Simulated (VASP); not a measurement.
# W2AuN3 (Amm2) in VASP: single point with PBE

Aim: the single point of W2AuN3 with PBE.

All numbers are computed with VASP 6.6.1; they aren't measurements. Logs are shortened: lines on timing, memory, paths and dates and some standing lists are left out, and cuts for length are marked.

**1. The cell of the first run**

The structure is orthorhombic, space group Amm2 (No. 38). Conventional cell: a = 3.852 Å, b = 8.380 Å, c = 6.952 Å, α = 90.00°, β = 90.00°, γ = 90.00°. Within 2.4 Å of W (site symmetry mm2) lie 3 N at 1.82 to 2.13 Å. W (site symmetry mm2) has 2 N at 1.93 Å within 2.6 Å. Au (site symmetry mm2) has 3 N at 2.09 to 2.18 Å and 1 W at 2.73 Å within 2.8 Å. N (site symmetry m) has 1 W at 1.82 Å and 1 Au at 2.18 Å within 2.4 Å. N (site symmetry mm2) has 3 W at 1.93 to 2.13 Å and 1 Au at 2.09 Å within 2.6 Å.

The cell was generated, and may not be a known phase.

**2. Single point, PBE**

INCAR

```
PREC = Accurate ; ENCUT = 700
EDIFF = 1E-6 ; ISMEAR = 0
SIGMA = 0.15 ; LREAL = F
LASPH = T ; NELM = 120
ALGO = Normal ; ISIF = 2
LWAVE = F ; LCHARG = F
GGA = PE ; NBANDS = 40
GGA_COMPAT = F
```

KPOINTS

```
Automatic mesh
0
Gamma
  3 3 3
```

POSCAR

```
W2AuN3
1.0
    3.8522218284      0.0000000000      0.0000000000
    0.0000000000      4.1898484220      3.4758003106
    0.0000000000     -4.1898484220      3.4758003106
W Au N
2 1 3
Direct
    0.5000000000      0.2804019842      0.2804019842
    0.0000000000      0.5725018284      0.5725018284
    0.5000000000      0.8874989312      0.8874989312
    0.5000000000      0.2939360855      0.9484167715
    0.5000000000      0.9484167715      0.2939360855
    0.5000000000      0.5868553093      0.5868553093
```

Potentials or basis: VASP PAW PBE potentials, release 64 (W_sv, Au_sv_GW, N).

The run is started by

```
$ cat potpaw_PBE.64/W_sv/POTCAR potpaw_PBE.64/Au_sv_GW/POTCAR potpaw_PBE.64/N/POTCAR > POTCAR
$ mpirun -np 1 vasp_std > vasp.out
```

OUTCAR:

```text
PREC = Accurate
   ENCUT = 700
   EDIFF = 1E-6
   ISMEAR = 0
   LREAL = F
   LASPH = T
   NELM = 120
   ISIF = 2
   GGA = PE

 ion  position               nearest neighbor table
   1  0.500  0.280  0.280-   4 1.82   5 1.82   6 2.13   3 2.73   2 2.80   2 2.80
   2  0.000  0.573  0.573-   6 1.93   6 1.93   1 2.80   1 2.80   3 2.92   3 2.92
   3  0.500  0.887  0.887-   6 2.09   5 2.18   4 2.18   1 2.73   2 2.92   2 2.92
   4  0.500  0.294  0.948-   1 1.82   3 2.18
   5  0.500  0.948  0.294-   1 1.82   3 2.18
   6  0.500  0.587  0.587-   2 1.93   2 1.93   3 2.09   1 2.13

  LATTYP: Found a base centered orthorhombic cell.
 ALAT       =     6.9516006212
 B/A-ratio  =     1.2054341583
 C/A-ratio  =     0.5541488987

  Lattice vectors:

 A1 = (   0.0000000000,   4.1898484220,   3.4758003106)
 A2 = (   0.0000000000,  -4.1898484220,   3.4758003106)
 A3 = (   3.8522218284,   0.0000000000,   0.0000000000)

Analysis of symmetry for initial positions (statically):
=====================================================================
 Subroutine PRICEL returns:
 Original cell was already a primitive cell.

 Routine SETGRP: Setting up the symmetry group for a
 base centered orthorhombic supercell.

 Subroutine GETGRP returns: Found  4 space group operations
 (whereof  4 operations were pure point group operations)
 out of a pool of  8 trial point group operations.

The static configuration has the point symmetry C_2v.

Analysis of symmetry for dynamics (positions and initial velocities):
=====================================================================
 Subroutine PRICEL returns:
 Original cell was already a primitive cell.

 Routine SETGRP: Setting up the symmetry group for a
 base centered orthorhombic supercell.

 Subroutine GETGRP returns: Found  4 space group operations
 (whereof  4 operations were pure point group operations)
 out of a pool of  8 trial point group operations.

The dynamic configuration has the point symmetry C_2v.

 Subroutine INISYM returns: Found  4 space group operations
 (whereof  4 operations are pure point group operations),
 and found     1 'primitive' translations

----------------------------------------------------------------------------------------

                                     Primitive cell

  volume of cell :     112.2004

  direct lattice vectors                    reciprocal lattice vectors
[... 80 lines left out ...]
   EDIFFG = 0.1E-04   stopping-criterion for IOM
   NSW    =      0    number of steps for IOM
   IBRION =     -1    ionic relax: 0-MD 1-quasi-New 2-CG
   NFREE  =      0    steps in history (QN), initial steepest desc. (CG)
   ISIF   =      2    stress and relaxation
   ISYM   =      2    0-nonsym 1-usesym 2-fastsym
   POTIM  = 0.5000    time-step for ionic-motion
   TEBEG  =    0.0;   TEEND  =   0.0 temperature during run
   PSTRESS=    0.0 pullay stress
   NELECT =      62.0000    total number of electrons
   NUPDOWN=      -1.0000    fix difference up-down
   EMIN   =  10.00;   EMAX   =-10.00  energy-range for DOS
   EFERMI =   0.00;   METHOD = LEGACY
   ISMEAR =     0;   SIGMA  =   0.15  broadening in eV -4-tet -1-fermi 0-gaus
   EFERMI_NEDOS =   21; number of points for ismear=-14 and -15
   IALGO  =     38    algorithm
   IMIX   =      4    mixing-type and parameters
     AMIX     =   0.40;   BMIX     =  1.00
     AMIX_MAG =   1.60;   BMIX_MAG =  1.00
  volume/ion in A,a.u.               =      18.70       126.19
  Fermi-wavevector in a.u.,A,eV,Ry     =   1.343406  2.538669 24.554971  1.804739
  Thomas-Fermi vector in A             =   2.471482
   LORBIT       =      0    0 simple, 1 ext, 2 COOP (PROOUT), +10 PAW based schemes
   GGA     = PE    functional components
   LHFCALC =     F    Hartree Fock is set to
   AEXX    =    0.0000 exact exchange contribution
   IVDW    =     0    specifies the selected vdW correction
   LEPSILON=     F    determine dielectric tensor
   LRPA    =     F    only Hartree local field effects (RPA)
 non-spin polarized calculation
 Gauss-broadening in eV      SIGMA  =   0.15
  energy-cutoff  :      700.00
  volume of cell :      112.20
 maximum number of plane-waves:      4728
 NGX is ok and might be reduce to    36

 number of electron      62.0000002 magnetization

 Free energy of the ion-electron system (eV)
  ---------------------------------------------------
  ext. energy  EPLUGINS =         0.00000000
  ---------------------------------------------------
  free energy    TOTEN  =       -45.79727659 eV

  energy without entropy =      -45.70561224  energy(sigma->0) =      -45.75144442

 E-fermi :   3.8451     XC(G=0): -10.0198

 val. band max:        3.8331854190   @ k =   0.0000   0.3333   0.0000
 cond. band min:       3.8933228562   @ k =   0.3333  -0.3333   0.3333
 fundamental gap:      0.0601374372
 Fermi energy:         3.8450874101

 k-point     1 :       0.0000    0.0000    0.0000
  band No.  band energies     occupation
      1    -102.5495      2.00000
      2     -70.5628      2.00000
      3     -70.3625      2.00000
      4     -54.1683      2.00000
      5     -53.6989      2.00000
      6     -53.6700      2.00000
[... 333 lines left out ...]
     39       8.7846      0.00000
     40       8.8457      0.00000

------------------------ aborting loop because EDIFF is reached ----------------------------------------

  FORCE on cell =-STRESS in cart. coord.  units (eV):
  Direction    XX          YY          ZZ          XY          YZ          ZX
  --------------------------------------------------------------------------------------
  -------------------------------------------------------------------------------------
  Total        0.2079186      0.2156282      0.4810406      0.0000000      0.0000000      0.0000000
  in kB        2.9689953      3.0790858      6.8690688      0.0000000      0.0000000      0.0000000
  external PRESSURE =       4.3057166 kB  Pullay stress =       0.0000000 kB

 VOLUME and BASIS-vectors are now :
 -----------------------------------------------------------------------------
  energy-cutoff  :      700.00
  volume of cell :      112.20
      direct lattice vectors                 reciprocal lattice vectors
     3.852221828  0.000000000  0.000000000     0.259590451  0.000000000  0.000000000
     0.000000000  4.189848422  3.475800311     0.000000000  0.119336059  0.143851762
     0.000000000 -4.189848422  3.475800311     0.000000000 -0.119336059  0.143851762

 POSITION                                       TOTAL-FORCE (eV/Angst)
 -----------------------------------------------------------------------------------
      1.92611      0.00000      1.94924         0.000000      0.000000      0.139672
      0.00000      0.00000      3.97980         0.000000      0.000000      0.014294
      1.92611      0.00000      6.16954         0.000000      0.000000     -0.024344
      1.92611     -2.74217      4.31817         0.000000      0.126341     -0.083401
      1.92611      2.74217      4.31817         0.000000     -0.126341     -0.083401
      1.92611      0.00000      4.07958         0.000000      0.000000      0.037180
 -----------------------------------------------------------------------------------
    total drift:                                0.000000      0.000000     -0.000608

  FREE ENERGIE OF THE ION-ELECTRON SYSTEM (eV)
  ---------------------------------------------------
  free  energy   TOTEN  =       -45.7972765871 eV

  energy  without entropy=      -45.7056122448  energy(sigma->0) =      -45.75144442
```

OSZICAR:

```text
N       E                     dE             d eps       ncg     rms          rms(c)
DAV:   1     0.115789302930E+04    0.11579E+04   -0.39518E+04   656   0.217E+03
DAV:   2     0.599899563852E+02   -0.10979E+04   -0.10509E+04   936   0.818E+02
DAV:   3    -0.542477725297E+02   -0.11424E+03   -0.11010E+03  1072   0.244E+02
DAV:   4    -0.604467414994E+02   -0.61990E+01   -0.60622E+01   888   0.546E+01
DAV:   5    -0.608065721169E+02   -0.35983E+00   -0.35842E+00   992   0.152E+01    0.468E+01
DAV:   6    -0.502495407374E+02    0.10557E+02   -0.13658E+02  1216   0.126E+02    0.506E+01
DAV:   7    -0.472258526804E+02    0.30237E+01   -0.21134E+01  1168   0.424E+01    0.246E+01
DAV:   8    -0.481528782408E+02   -0.92703E+00   -0.24173E+01  1080   0.423E+01    0.144E+01
DAV:   9    -0.458391753091E+02    0.23137E+01   -0.89589E+00   880   0.134E+01    0.567E+00
DAV:  10    -0.458158758943E+02    0.23299E-01   -0.60223E-01  1080   0.949E+00    0.215E+00
DAV:  11    -0.458008705531E+02    0.15005E-01   -0.14227E-01   976   0.298E+00    0.118E+00
DAV:  12    -0.457976355003E+02    0.32351E-02   -0.22575E-02   944   0.135E+00    0.461E-01
DAV:  13    -0.457972243203E+02    0.41118E-03   -0.22782E-03   968   0.787E-01    0.285E-01
DAV:  14    -0.457972823329E+02   -0.58013E-04   -0.41150E-04  1016   0.178E-01    0.951E-02
DAV:  15    -0.457972763523E+02    0.59806E-05   -0.63566E-05  1120   0.630E-02    0.227E-02
DAV:  16    -0.457972762665E+02    0.85789E-07   -0.17299E-05  1032   0.671E-02    0.734E-03
DAV:  17    -0.457972765871E+02   -0.32064E-06   -0.20739E-06   584   0.118E-02
   1 F= -.45797277E+02 E0= -.45751444E+02  d E =-.916643E-01
```

It took 1.9 min on 1 thread of Intel Xeon Platinum 8375C at 2.90GHz (Ice Lake), shared host; peak memory 0.29 GiB.

Results:

| Quantity | Value |
| --- | --- |
| Free energy | -45.7973 eV |
| Pressure | 0.4 GPa |
| Largest force | 0.151 eV/Å |
| Band gap on the k mesh | zero (bands 31 and 32 overlap by 0.31 eV) |

Forces on the atoms (eV/Å):
```
W    0.000  0.000  0.140
W    0.000  0.000  0.014
Au   0.000  0.000 -0.024
N    0.000  0.126 -0.083
N    0.000 -0.126 -0.083
N    0.000  0.000  0.037
```

Stress tensor (GPa, compression positive):
```
0.30 0.00 0.00
0.00 0.31 0.00
0.00 0.00 0.69
```

Levels at points of the mesh, in eV from the Fermi level:
| k point | band 27 | band 28 | band 29 | band 30 | band 31 | band 32 | band 33 | band 34 | band 35 | band 36 |
| --- | --- | --- | --- | --- | --- | --- | --- | --- | --- | --- |
| (0.00, 0.00, 0.00) | -2.40 | -2.27 | -2.01 | -1.50 | -0.34 | -0.26 | -0.13 | 0.66 | 1.18 | 3.34 |

Caveat: the k points lie up to 0.54 Å⁻¹ apart; spin-orbit coupling is left out, which moves the levels of the heavy elements.

The gap in the log of VASP goes by the Fermi energy; the results here count the filled bands.